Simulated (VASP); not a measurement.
A run of VASP 6.6.1 is set up as follows.

File INCAR:

```
ALGO = Normal ; EDIFF = 1E-7
EDIFFG = -0.02 ; ENCUT = 500
GGA_COMPAT = F ; IBRION = 2
ISIF = 3 ; ISMEAR = -1
LASPH = T ; LCHARG = F
LREAL = F ; LWAVE = F
NELM = 120 ; NELMIN = 4
NSW = 80 ; PREC = Accurate
PSTRESS = 100.0 ; SIGMA = 0.05
```

File KPOINTS:

```
k-points
0
Gamma
  8 8 6
```

The input POSCAR:

```
ZnBi
1.0
    3.4400000000      0.0000000000      0.0000000000
    0.0000000000      3.4400000000      0.0000000000
    0.0000000000      0.0000000000      4.6440000000
Zn Bi
1 1
Direct
    0.0000000000      0.0000000000      0.0000000000
    0.5000000000      0.5000000000      0.5000000000
```

Potentials or basis: VASP PAW LDA potentials, release 64 (Zn, Bi_d).

The run is started by

```sh
$ cat potpaw_LDA.64/Zn/POTCAR potpaw_LDA.64/Bi_d/POTCAR > POTCAR
$ mpirun -np 1 vasp_std > vasp.out
```

Problem. What does it give for the relaxed volume?

Solution. 19.93 Å³/atom.

Problem. Predict the band gap on the k mesh.

Solution. Zero (an odd number of electrons rules out a gap without spin polarisation).

Problem. Estimate the space group after relaxing (to 0.1 Å).

Solution. P4/mmm (No. 123).

Problem. What does it give for the relaxed cell?

Solution. a = 3.344 Å, b = 3.344 Å, c = 3.566 Å, α = 90.00°, β = 90.00°, γ = 90.00°.

The path:
```tsv
step	energy change (eV)	largest force (eV/Å)	pressure (GPa)	volume (Å³)
1	0.0000	0.0000	-7.70	54.96
2	0.7579	0.0000	37.73	34.17
3	-0.1426	0.0000	9.36	40.92
4	-0.1273	0.0000	10.04	40.67
5	-0.1458	0.0000	10.02	40.49
6	-0.1600	0.0000	10.95	39.78
7	0.0349	0.0000	17.91	37.56
8	-0.1278	0.0000	12.82	38.99
9	-0.2378	0.0000	7.77	40.74
10	-0.1905	0.0000	10.15	39.85
11	-0.1894	0.0000	10.18	39.83
12	-0.1920	0.0000	10.10	39.87
```

Caveat: the cell is relaxed towards a set pressure, so the run minimises the enthalpy, not the energy; the volume moved by over 15 % at a fixed basis, so the end points are rough; spin-orbit coupling is left out, which moves the levels of the heavy elements.

The LDA cell relaxation behind this (2 atoms in its input) needed 5.6 min of wall time on one MPI rank of Intel Xeon 8481C. The host was shared with other jobs, which can slow a run.
